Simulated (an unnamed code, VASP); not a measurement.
**One calculation of CuI, two programs**

File POSCAR:

```
CuI
1.0
    0.0000000000      3.0450000000      3.0450000000
    3.0450000000      0.0000000000      3.0450000000
    3.0450000000      3.0450000000      0.0000000000
Cu I
1 1
Direct
    0.0056881800      0.0056881800      0.0056881800
    0.2500000000      0.2500000000      0.2500000000
```

INCAR.step1

```
SYSTEM = CuI
ALGO = Normal
EDIFF = 1E-5
ENCUT = 520
GGA = PE
ISIF = 2
ISMEAR = -1
LASPH = .True.
LCHARG = .False.
LREAL = .False.
LWAVE = .True.
NBANDS = 16
NELM = 80
PREC = Accurate
SIGMA = 0.05
```

INCAR.step2

```
SYSTEM = CuI
ALGO = Normal
EDIFF = 1E-7
ENCUT = 520
GGA = PE
HFSCREEN = 0.2079
ISIF = 2
ISMEAR = -1
ISTART = 1
LASPH = .True.
LCHARG = .False.
LHFCALC = .True.
LREAL = .False.
LWAVE = .False.
NBANDS = 16
NELM = 80
PREC = Accurate
PRECFOCK = Normal
SIGMA = 0.05
```

Contents of KPOINTS:

```
k-points
0
Gamma
  4 4 4
  0 0 0
```

Input for the unnamed code:

```yaml
crystal:
  lattice:
    - [0.0, 3.045, 3.045]
    - [3.045, 0.0, 3.045]
    - [3.045, 3.045, 0.0]
  atoms:
    - { symbol: Cu, position: [0.00568818, 0.00568818, 0.00568818] }
    - { symbol: I, position: [0.25, 0.25, 0.25] }
kpoints:
  mp_grid: { grid: [4, 4, 4] }
hamiltonian:
  xc: hse06
  pseudopotentials: { kind: paw }
scf:
  occupations: { method: fermi_dirac, width: 0.05 }
output:
  forces: true
  stress: true
  eigenvalues: true
```

Alike in both runs: task single point; functional HSE06; k mesh 4 × 4 × 4; occupations fermi-dirac, width 0.05 eV; no spin polarisation.

```csv
,VASP,unnamed code
version,VASP 6.6.1,unnamed-code development build
potentials or method,"VASP PAW PBE potentials, release 64 (Cu, I)","plane waves, PAW datasets (generated soft set 1)"
plane-wave cutoff (eV),520,420
valence electrons in the cell,18,36
```

|  | VASP | unnamed code | unnamed code less VASP |
| --- | --- | --- | --- |
| gap on the k mesh at the Fermi level (eV) | 2.55 | 2.59 | +0.043 |
| rms of the force components (eV/Å) | 0.096 | 0.096 | +0.0008 |

Atom by atom the forces differ by 0.001 eV/Å (rms over components). VASP's potentials hold 18 valence electrons a cell and the unnamed code's 36, so a difference there can come from the potentials and not from the codes. The unnamed code's warnings: stress exchange threshold loose, stress scf threshold loose.

The k mesh is coarse, so the values compare programs but aren't converged. Neither program's run includes spin-orbit coupling.

Launch command: `mpirun -np 1 vasp_std > vasp.out`.
